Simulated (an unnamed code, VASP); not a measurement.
Ti5AlN6 in VASP and in the unnamed code

Contents of INCAR:

```
SYSTEM = Ti5AlN6
ALGO = Normal
EDIFF = 1E-7
ENCUT = 520
GGA = PE
ISIF = 2
ISMEAR = 0
ISPIN = 2
LASPH = .True.
LCHARG = .False.
LMAXMIX = 4
LORBIT = 11
LREAL = .False.
LWAVE = .False.
MAGMOM = 1 1 1 1 1 0 0 0 0 0 0 0
NBANDS = 62
NELM = 150
PREC = Accurate
SIGMA = 0.1
```

KPOINTS

```
k-points
0
Gamma
  6 6 2
  0 0 0
```

File POSCAR:

```
Ti5AlN6
1.0
    2.9803468000      0.0000000000      0.0000000000
   -1.4901734000      2.5810561000      0.0000000000
    0.0000000000      0.0000000000     14.6935812000
Ti Al N
5 1 6
Direct
    0.0000000000      0.0000000000      0.0000000000
    0.6666667000      0.3333333000      0.1687660000
    0.3333333000      0.6666667000      0.3321800000
    0.6666667000      0.3333333000      0.6678200000
    0.3333333000      0.6666667000      0.8312340000
    0.0000000000      0.0000000000      0.5000000000
    0.3333333000      0.6666667000      0.0836950000
    0.0000000000      0.0000000000      0.2518640000
    0.6666667000      0.3333333000      0.4226770000
    0.3333333000      0.6666667000      0.5773230000
    0.0000000000      0.0000000000      0.7481360000
    0.6666667000      0.3333333000      0.9163050000
```

Input for the unnamed code:

```yaml
crystal:
  lattice:
    - [2.9803468, 0.0, 0.0]
    - [-1.4901734, 2.5810561, 0.0]
    - [0.0, 0.0, 14.6935812]
  atoms:
    - { symbol: Ti, position: [0.0, 0.0, 0.0], spin: 1.0 }
    - { symbol: Ti, position: [0.6666667, 0.3333333, 0.168766], spin: 1.0 }
    - { symbol: Ti, position: [0.3333333, 0.6666667, 0.33218], spin: 1.0 }
    - { symbol: Ti, position: [0.6666667, 0.3333333, 0.66782], spin: 1.0 }
    - { symbol: Ti, position: [0.3333333, 0.6666667, 0.831234], spin: 1.0 }
    - { symbol: Al, position: [0.0, 0.0, 0.5] }
    - { symbol: "N", position: [0.3333333, 0.6666667, 0.083695] }
    - { symbol: "N", position: [0.0, 0.0, 0.251864] }
    - { symbol: "N", position: [0.6666667, 0.3333333, 0.422677] }
    - { symbol: "N", position: [0.3333333, 0.6666667, 0.577323] }
    - { symbol: "N", position: [0.0, 0.0, 0.748136] }
    - { symbol: "N", position: [0.6666667, 0.3333333, 0.916305] }
basis:
  ecutwfc: 420
kpoints:
  mp_grid: { grid: [6, 6, 2] }
hamiltonian:
  xc: pbe
scf:
  occupations: { method: gaussian, width: 0.1 }
  lower_state_search: "off"
output:
  forces: true
  stress: true
  eigenvalues: true
  populations: true
magnetization:
  spin_polarized: true
```

Alike in both runs: task single point; functional PBE; k mesh 6 × 6 × 2; occupations gaussian, width 0.1 eV; collinear spin.

```csv
,VASP,unnamed code
version,VASP 6.6.1,unnamed code
potentials or method,"VASP PAW PBE potentials, release 64 (Ti_sv, Al, N)","scalar-relativistic, plane waves, PAW"
plane-wave cutoff (eV),520,420
valence electrons in the cell,93,93
```

|  | VASP | unnamed code | unnamed code less VASP |
| --- | --- | --- | --- |
| gap on the k mesh at the Fermi level (eV) | none | none | - |
| pressure (GPa) | 0.2 | -0.2 | -0.36 |
| traceless stress, the component that is largest in VASP (GPa) | 0.13 | 0.13 | -0.002 |
| rms of the force components (eV/Å) | 0.058 | 0.061 | +0.0024 |
| net moment per atom (μB) | 0.00 | 0.00 | 0.000 |

Atom by atom the forces differ by 0.007 eV/Å (rms over components). A gap of «none» marks a metal or a gap that the smearing closes. The functional is the same, so the differences come from potentials, cutoffs and numerics. The unnamed code's warnings: seeded moment not kept.

The k mesh is coarse, so the values compare programs but aren't converged.

Run times:

|  | VASP | unnamed code |
| --- | --- | --- |
| wall time | not given | 3.6 s |
| run on | 1 core | 4 threads |
| processor | Intel Xeon Platinum 8488C (Sapphire Rapids) | Intel Xeon 6975P-C (Granite Rapids) |
| launch command | `mpirun -np 1 vasp_std > vasp.out` | `dft run input.yaml --threads 4 --pin off --max-ram 8192MiB --backend cpu --events-out ev --progress --plain --runs-dir out` |

Each run was timed once on a shared host, so it is rough. A time includes anything else that the run computed. The unnamed code was a development build.
